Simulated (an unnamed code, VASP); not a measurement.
Se: VASP beside the unnamed code

```
Se
1.0
     3.94834    0.00000    0.00000
    -1.97417    3.41936    0.00000
     0.00000    0.00000    5.11878
Se
3
Cartesian
  1.0082 0.0000 1.7063
  -0.5041 0.8731 3.4125
  1.4701 2.5463 0.0000
```

Alike in both runs: functional LDA; k mesh 9 × 9 × 7; occupations fermi-dirac, width 0.05 eV; no spin polarisation.

The unnamed code relaxed the structure, and its values are those at the end. VASP's run is a single point on that final structure, the one shown.

```csv
,VASP,unnamed code
version,VASP 6.6.1,unnamed code
potentials or method,"VASP PAW LDA potentials, release 64 (Se)","PAW with the unnamed code's default frozen-core files, scalar-relativistic"
plane-wave cutoff (eV),520,420
valence electrons in the cell,18,48
```

```csv
,VASP,unnamed code,unnamed code less VASP
pressure (GPa),0.2,0.0,-0.23
rms of the force components (eV/Å),0.020,0.000,-0.0195
```

LDA's correlation is that of Perdew and Zunger in VASP and of Perdew and Wang (1992) in the unnamed code. VASP's potentials hold 18 valence electrons a cell and the unnamed code's 48, so a difference there can come from the potentials and not from the codes.

Cost of the runs:

|  | VASP | unnamed code |
| --- | --- | --- |
| wall time | not given | 94 s |
| run on | 1 core | 1 thread |
| processor | Intel Xeon 8259CL | Arm Neoverse V1 |
| launch command | `mpirun -np 1 vasp_std > vasp.out` | `dft run input.yaml --threads 1 --pin off --max-ram 3072MiB --backend cpu --events-out ev --progress --plain --runs-dir out` |

Each run was timed once on a shared host, so it is rough. The unnamed code's time covers its whole relaxation, of 8 steps. The unnamed code was a development build.
